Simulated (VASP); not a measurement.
W, 1 atom in the cell. It takes space group Im-3m (No. 229, cubic). The conventional cell has a = 3.184 Å, b = 3.184 Å, c = 3.184 Å, α = 90.00°, β = 90.00°, γ = 90.00°. W (site symmetry m-3m) has 14 W at 2.76 to 3.18 Å within 3.6 Å. 

```yaml
Program: VASP 6.6.1
Task: single point
Functional: PBE
Potentials_or_basis: VASP PAW PBE potentials, release 64 (W_sv)
Cutoff: 500 eV
k_mesh: 17 × 17 × 17
Occupations: methfessel-paxton, width 0.1 eV
Spin: no spin polarisation
Dipole_correction: no
Further_INCAR_settings: ALGO = Normal; EDIFF = 1e-06; NBANDS = 13
```

Potentials or basis: VASP PAW PBE potentials, release 64 (W_sv).

Launch:

```bash
$ cat potpaw_PBE.64/W_sv/POTCAR > POTCAR
$ mpirun -np 1 vasp_std > vasp.out
```

Hardware: 1 thread of Intel Xeon 8481C, on a shared host.

Q: How long does it take, and how much memory?

A: Run time: 18 s on 1 thread of Intel Xeon 8481C (shared host), peak memory 0.15 GiB. Counts: scf iterations 11, k points 165.
